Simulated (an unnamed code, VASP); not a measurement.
# Be3Cd in VASP and in the unnamed code

```xyz
4
Lattice="3.5714 0.0000 0.0000 0.0000 3.5714 0.0000 0.0000 0.0000 3.5714" Properties=species:S:1:pos:R:3 pbc="T T T"
Be    0.0000    1.7857    1.7857
Be    1.7857    0.0000    1.7857
Be    1.7857    1.7857    0.0000
Cd    0.0000    0.0000    0.0000
```

Alike in both runs: task single point; functional PBE; k mesh 6 × 6 × 6; occupations gaussian, width 0.1 eV; no spin polarisation.

```csv
,VASP,unnamed code
version,VASP 6.6.1,unnamed code
potentials or method,"VASP PAW PBE potentials, release 64 (Be, Cd)","scalar-relativistic, plane waves, PAW"
plane-wave cutoff (eV),520,420
valence electrons in the cell,18,26
```

|  | VASP | unnamed code | unnamed code less VASP |
| --- | --- | --- | --- |
| gap on the k mesh at the Fermi level (eV) | none | none | - |
| pressure (GPa) | 1.7 | 1.3 | -0.36 |

A gap of «none» marks a metal or a gap that the smearing closes. The functional is the same, so the differences come from potentials, cutoffs and numerics. VASP's potentials hold 18 valence electrons a cell and the unnamed code's 26, so a difference there can come from the potentials and not from the codes.

How long it took:

|  | VASP | unnamed code |
| --- | --- | --- |
| wall time | not given | 1.3 s |
| run on | 1 core | 1 thread |
| processor | AMD EPYC 7R13 (Zen 3) | Arm Neoverse V1 |
| launch command | `mpirun -np 1 vasp_std > vasp.out` | `dft run input.yaml --threads 1 --pin off --max-ram 2560MiB --backend cpu --events-out ev --progress --plain --runs-dir out` |

Each run was timed once on a host shared with other jobs, which can slow it. A run may also have computed things that aren't shown. The unnamed code was a development build. These times show the scale of the cost.
